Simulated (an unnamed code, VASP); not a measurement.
Lu in VASP and in the unnamed code

```
Lu
1.0
     3.51805    0.00000    0.00000
    -1.75903    3.04672    0.00000
     0.00000    0.00000    5.44608
Lu
2
Direct
  0.33333 0.66667 0.25000
  0.66667 0.33333 0.75000
```

Alike in both runs: task single point; functional PBE; k mesh 12 × 12 × 7; occupations fermi-dirac, width 0.03 eV; no spin polarisation.

|  | VASP | unnamed code |
| --- | --- | --- |
| version | VASP 6.6.1 | unnamed code |
| potentials or method | VASP PAW PBE potentials, release 64 (Lu), cutoff 520 eV | all-electron LAPW, scalar-relativistic |

The unnamed code gave:

* pressure (GPa): -0.1
* traceless stress, the component that is largest in VASP (GPa): 0.27

Question: What did VASP give for the same quantities?

Answer: Pressure (GPa): 0.3; traceless stress, the component that is largest in VASP (GPa): 0.27.

The unnamed code ran all-electron here, and VASP with PAW potentials.

Spin-orbit coupling is off throughout.

Time and hardware:

- unnamed code: 34 s of wall time on 1 thread of an Arm Neoverse V1, started by `dft run input.yaml --threads 1 --pin off --max-ram 2048MiB --backend cpu --events-out ev --progress --plain --runs-dir out`.

Each time is that of a single run on a host shared with other jobs, which can slow it. A time includes anything else that the run computed. The unnamed code was a development build.
